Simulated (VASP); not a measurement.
Runs of VASP 6.6.1 on Mn. The structure is that of space group Pm-3m (No. 221), or close to it. The cells are those of the table. This isn't the form of Mn at room conditions, which is a 58-atom cubic cell.

| task | spin | cell | k mesh | cutoff (eV) | smearing | gap on the mesh (eV) | pressure (GPa) | moment (μB) |
| --- | --- | --- | --- | --- | --- | --- | --- | --- |
| single point | off | a = 2.285 Å, 1 atom | 13 × 13 × 13 | 500 | fermi-dirac 0.1 eV | none | 0.1 | - |
| single point | collinear, ferromagnetic start | a = 2.287 Å, 1 atom | 22 × 22 × 22 | 520 | fermi-dirac 0.05 eV | none | -1.2 | 0.00 |
| single point | non-collinear, zero start, SOC | a = 2.285 Å, 1 atom | 14 × 14 × 14 | 500 | fermi-dirac 0.1 eV | - | 0.1 | 0.00 |
| relaxation of cell and atoms | off | relaxed from a = 2.332 Å, 1 atom | 13 × 13 × 13 | 500 | fermi-dirac 0.1 eV | none | 0.1 | - |
| single point | off | a = 2.315 Å, 1 atom | 22 × 22 × 22 | 500 | fermi-dirac 0.1 eV | none | (a) | - |
| single point | off | a = 2.344 Å, 1 atom | 22 × 22 × 22 | 500 | fermi-dirac 0.1 eV | none | -13.8 | - |

Alike in all rows: level PBE; potentials or basis VASP PAW PBE potentials, release 64 (Mn_pv).

**Question.** Fill in the values left out.

**Answer.** (a) -7.7.

Caveats: the cell stands under tension (at least some runs).

A gap of «none» marks levels without a gap at the run's occupations.

Wall time of the runs: PBE cell relaxation, 30 s; PBE single point (4 runs), 8.5 to 94 s each; PBE single point with spin-orbit coupling, 54 s. They ran on one MPI rank of various Intel Xeon processors. Launch command of the longest: `mpirun -np 1 vasp_std > vasp.out`. The times give a sense of scale, and aren't a controlled comparison. The hosts were shared with other jobs.
